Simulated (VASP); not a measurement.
# BN (P6_3mc) in VASP: further runs, part 2 of 2

VASP 6.6.1.

## 3. Single point, r2SCAN

This run uses another cell than the first one, of 5.90 Å³/atom.

POSCAR reads:

```
BN
1.0
    2.5439665246      0.0000000000      0.0000000000
   -1.2719832623      2.2031396367      0.0000000000
    0.0000000000      0.0000000000      4.2077449334
B N
2 2
Direct
    0.6666666667      0.3333333333      0.9997995909
    0.3333333333      0.6666666667      0.4997995909
    0.6666666667      0.3333333333      0.6252004091
    0.3333333333      0.6666666667      0.1252004091
```

INCAR.step1 reads:

```
PREC     = Accurate       # precision mode
ENCUT    = 1460           # plane-wave cutoff, eV
ISMEAR   = 0              # smearing method
SIGMA    = 0.02           # smearing width, eV
LREAL    = False          # projectors in reciprocal space
LASPH    = True           # aspherical terms in the spheres
NELM     = 120            # most SCF steps
NBANDS   = 16             # bands
GGA      = PE             # functional
ALGO     = Normal         # electronic algorithm
EDIFF    = 1E-5           # SCF threshold, eV
LWAVE    = True           # write WAVECAR
LCHARG   = False          # write CHGCAR
GGA_COMPAT= False
```

INCAR.step2 reads:

```
PREC     = Accurate       # precision mode
ENCUT    = 1460           # plane-wave cutoff, eV
EDIFF    = 1E-6           # SCF threshold, eV
ISMEAR   = 0              # smearing method
SIGMA    = 0.02           # smearing width, eV
LREAL    = False          # projectors in reciprocal space
LASPH    = True           # aspherical terms in the spheres
NELM     = 120            # most SCF steps
ALGO     = Normal         # electronic algorithm
ISIF     = 2              # what is computed and relaxed
LWAVE    = False          # write WAVECAR
LCHARG   = True           # write CHGCAR
METAGGA  = R2SCAN         # meta-GGA
LMIXTAU  = True         
LELF     = True           # ELF
LVHAR    = True         
NBANDS   = 16             # bands
ISTART   = 1            
GGA_COMPAT= False
```

KPOINTS reads:

```
Automatic mesh
0
Gamma
  12 12 6
```

Potentials or basis: VASP PAW PBE potentials, release 64 (B_h, N_h).

Started as:

```
$ cat potpaw_PBE.64/B_h/POTCAR potpaw_PBE.64/N_h/POTCAR > POTCAR
$ cp INCAR.step1 INCAR
$ mpirun -np 1 vasp_std > vasp.out
$ cp INCAR.step2 INCAR
$ mpirun -np 1 vasp_std > vasp.out
```

OUTCAR:

```text
PREC = Accurate
   ENCUT = 1460
   EDIFF = 1E-6
   ISMEAR = 0
   LREAL = False
   LASPH = True
   NELM = 120
   ISIF = 2
   METAGGA = R2SCAN
   ISTART = 1

 ion  position               nearest neighbor table
   1  0.667  0.333  1.000-
   2  0.333  0.667  0.500-
   3  0.667  0.333  0.625-
   4  0.333  0.667  0.125-

  LATTYP: Found a hexagonal cell.
 ALAT       =     2.5439665246
 C/A-ratio  =     1.6540095527

  Lattice vectors:

 A1 = (   2.5439665246,   0.0000000000,   0.0000000000)
 A2 = (  -1.2719832623,   2.2031396367,   0.0000000000)
 A3 = (   0.0000000000,   0.0000000000,   4.2077449334)

Analysis of symmetry for initial positions (statically):
=====================================================================
 Subroutine PRICEL returns:
 Original cell was already a primitive cell.

 Routine SETGRP: Setting up the symmetry group for a
 hexagonal supercell.

 Subroutine GETGRP returns: Found 12 space group operations
 (whereof  6 operations were pure point group operations)
 out of a pool of 24 trial point group operations.

The static configuration has the point symmetry C_3v.
 The point group associated with its full space group is C_6v.

Analysis of symmetry for dynamics (positions and initial velocities):
=====================================================================
 Subroutine PRICEL returns:
 Original cell was already a primitive cell.

 Routine SETGRP: Setting up the symmetry group for a
 hexagonal supercell.

 Subroutine GETGRP returns: Found 12 space group operations
 (whereof  6 operations were pure point group operations)
 out of a pool of 24 trial point group operations.

The dynamic configuration has the point symmetry C_3v.
 The point group associated with its full space group is C_6v.

 Subroutine INISYM returns: Found 12 space group operations
 (whereof  6 operations are pure point group operations),
 and found     1 'primitive' translations

----------------------------------------------------------------------------------------

                                     Primitive cell

  volume of cell :      23.5832

  direct lattice vectors                    reciprocal lattice vectors
     2.543966525  0.000000000  0.000000000     0.393086933  0.226948847  0.000000000
    -1.271983262  2.203139637  0.000000000     0.000000000  0.453897694  0.000000000
     0.000000000  0.000000000  4.207744933     0.000000000  0.000000000  0.237656991

  length of vectors
     2.543966525  2.543966525  4.207744933     0.453897694  0.453897694  0.237656991

  position of ions in fractional coordinates (direct lattice)
     0.666666667  0.333333333  0.999799591
     0.333333333  0.666666667  0.499799591
     0.666666667  0.333333333  0.625200409
     0.333333333  0.666666667  0.125200409

  ion indices of the primitive-cell ions
   primitive index   ion index
                 1           1
                 2           2
                 3           3
                 4           4

----------------------------------------------------------------------------------------

 KPOINTS: Automatic mesh

Automatic generation of k-mesh.
 Grid dimensions read from file:
 generate k-points for:   12   12    6

 Generating k-lattice:

  Cartesian coordinates                     Fractional coordinates (reciprocal lattice)
     0.032757244  0.018912404  0.000000000     0.083333333  0.000000000  0.000000000
     0.000000000  0.037824808  0.000000000     0.000000000  0.083333333  0.000000000
     0.000000000  0.000000000  0.039609499     0.000000000  0.000000000  0.166666667

  Length of vectors
     0.037824808  0.037824808  0.039609499

  Shift w.r.t. Gamma in fractional coordinates (k-lattice)
     0.000000000  0.000000000  0.000000000

 Subroutine IBZKPT returns following result:
 ===========================================

 Found     76 irreducible k-points:

 Following reciprocal coordinates:
            Coordinates               Weight
  0.000000  0.000000  0.000000      1.000000
  0.083333  0.000000  0.000000      6.000000
  0.166667  0.000000  0.000000      6.000000
  0.250000  0.000000  0.000000      6.000000
  0.333333 -0.000000  0.000000      6.000000
  0.416667  0.000000  0.000000      6.000000
[... 16 lines left out ...]
  0.250000  0.000000  0.166667     12.000000
  0.333333 -0.000000  0.166667     12.000000
 [... further k-points ...]
   k-points           NKPTS =     76   k-points in BZ     NKDIM =     76   number of bands    NBANDS=     16
   number of dos      NEDOS =    301   number of ions     NIONS =      4
   total plane-waves  NPLWV =  55296
   dimension x,y,z NGX =    32 NGY =   32 NGZ =   54
   dimension x,y,z NGXF=    64 NGYF=   64 NGZF=  108
   ions per type =               2   2
   NGX,Y,Z   is equivalent  to a cutoff of  20.91, 20.91, 21.34 a.u.
   NGXF,Y,Z  is equivalent  to a cutoff of  41.82, 41.82, 42.67 a.u.
 SYSTEM =  unknown system
   PREC   = accura    normal or accurate (medium, high low for compatibility)
   ISTART =      1    job   : 0-new  1-cont  2-samecut
   ICHARG =      0    charge: 1-file 2-atom 10-const
   ISPIN  =      1    spin polarized calculation?
   LNONCOLLINEAR =      F non collinear calculations
   LSORBIT =      F    spin-orbit coupling
   LASPH  =      T    aspherical Exc in radial PAW
   ENCUT  = 1460.0 eV 107.31 Ry   10.36 a.u.   7.93  7.93 13.11*2*pi/ulx,y,z
   NELM   =    120;   NELMIN=  2; NELMDL=  0     # of ELM steps
   EDIFF  = 0.1E-05   stopping-criterion for ELM
   LREAL  =      F    real-space projection
   EDIFFG = 0.1E-04   stopping-criterion for IOM
   NSW    =      0    number of steps for IOM
   IBRION =     -1    ionic relax: 0-MD 1-quasi-New 2-CG
   NFREE  =      0    steps in history (QN), initial steepest desc. (CG)
   ISIF   =      2    stress and relaxation
   ISYM   =      2    0-nonsym 1-usesym 2-fastsym
   POTIM  = 0.5000    time-step for ionic-motion
   TEBEG  =    0.0;   TEEND  =   0.0 temperature during run
   PSTRESS=    0.0 pullay stress
   NELECT =      16.0000    total number of electrons
   NUPDOWN=      -1.0000    fix difference up-down
   EMIN   =  10.00;   EMAX   =-10.00  energy-range for DOS
   EFERMI =   0.00;   METHOD = LEGACY
   ISMEAR =     0;   SIGMA  =   0.02  broadening in eV -4-tet -1-fermi 0-gaus
   EFERMI_NEDOS =   21; number of points for ismear=-14 and -15
   IALGO  =     38    algorithm
   IMIX   =      4    mixing-type and parameters
     AMIX     =   0.40;   BMIX     =  1.00
     AMIX_MAG =   1.60;   BMIX_MAG =  1.00
  volume/ion in A,a.u.               =       5.90        39.79
  Fermi-wavevector in a.u.,A,eV,Ry     =   1.438513  2.718396 28.154815  2.069321
  Thomas-Fermi vector in A             =   2.557472
   LORBIT       =      0    0 simple, 1 ext, 2 COOP (PROOUT), +10 PAW based schemes
   METAGGA = R2SCAN    functional components
   LHFCALC =     F    Hartree Fock is set to
   AEXX    =    0.0000 exact exchange contribution
   IVDW    =     0    specifies the selected vdW correction
   LEPSILON=     F    determine dielectric tensor
   LRPA    =     F    only Hartree local field effects (RPA)
 non-spin polarized calculation
 Gauss-broadening in eV      SIGMA  =   0.02
  energy-cutoff  :     1460.00
  volume of cell :       23.58
 maximum number of plane-waves:      3020
 NGX is ok and might be reduce to    32

 number of electron      16.0000000 magnetization

 Free energy of the ion-electron system (eV)
  ---------------------------------------------------
  ext. energy  EPLUGINS =         0.00000000
  ---------------------------------------------------
  free energy    TOTEN  =       -38.32999017 eV

  energy without entropy =      -38.32999017  energy(sigma->0) =      -38.32999017

 E-fermi :   9.3258     XC(G=0): -13.7556

 val. band max:        9.1104822241   @ k =   0.0000   0.0000   0.0000
 cond. band min:      14.8461181186   @ k =   0.3333   0.3333   0.0000
 fundamental gap:      5.7356358946
 Fermi energy:         9.3258474918

 k-point     1 :       0.0000    0.0000    0.0000
  band No.  band energies     occupation
      1     -12.3739      2.00000
      2      -8.1349      2.00000
      3      -2.2108      2.00000
      4       6.9044      2.00000
      5       6.9044      2.00000
      6       8.8399      2.00000
[... 433 lines left out ...]
      3      -0.0642      2.00000
      4       1.4533      2.00000
      5       2.8521      2.00000
      6       4.6460      2.00000
[... 8 lines left out ...]
     15      26.3582      0.00000
     16      26.6156      0.00000

 [... further k-points ...]

------------------------ aborting loop because EDIFF is reached ----------------------------------------

  FORCE on cell =-STRESS in cart. coord.  units (eV):
  Direction    XX          YY          ZZ          XY          YZ          ZX
  --------------------------------------------------------------------------------------
  -------------------------------------------------------------------------------------
  Total       -0.0786691     -0.0786691     -0.0735029      0.0000000      0.0000000      0.0000000
  in kB       -5.3445585     -5.3445585     -4.9935792      0.0000000      0.0000000      0.0000000
  external PRESSURE =      -5.2275654 kB  Pullay stress =       0.0000000 kB

 VOLUME and BASIS-vectors are now :
 -----------------------------------------------------------------------------
  energy-cutoff  :     1460.00
  volume of cell :       23.58
      direct lattice vectors                 reciprocal lattice vectors
     2.543966525  0.000000000  0.000000000     0.393086933  0.226948847  0.000000000
    -1.271983262  2.203139637  0.000000000     0.000000000  0.453897694  0.000000000
     0.000000000  0.000000000  4.207744933     0.000000000  0.000000000  0.237656991

 POSITION                                       TOTAL-FORCE (eV/Angst)
 -----------------------------------------------------------------------------------
      1.27198      0.73438      4.20690        -0.000000     -0.000000     -0.001493
     -0.00000      1.46876      2.10303         0.000000      0.000000     -0.001493
      1.27198      0.73438      2.63068        -0.000000      0.000000      0.001493
     -0.00000      1.46876      0.52681         0.000000     -0.000000      0.001493
 -----------------------------------------------------------------------------------
    total drift:                                0.000000      0.000000     -0.007362

  FREE ENERGIE OF THE ION-ELECTRON SYSTEM (eV)
  ---------------------------------------------------
  free  energy   TOTEN  =       -38.3299901706 eV

  energy  without entropy=      -38.3299901706  energy(sigma->0) =      -38.32999017
```

Wall time 2.6 min (1 thread of Intel Xeon 6975P-C (Granite Rapids), shared host); peak memory 0.3 GiB.

Results:

```
Free energy            : -38.3300 eV
Pressure               : -0.5 GPa
Band gap on the k mesh : 5.74 eV (least direct gap 9.00 eV)
```

Caveat: the PAW data sets were made with another functional, which shifts forces and pressure a little. A k mesh can miss the band edges.
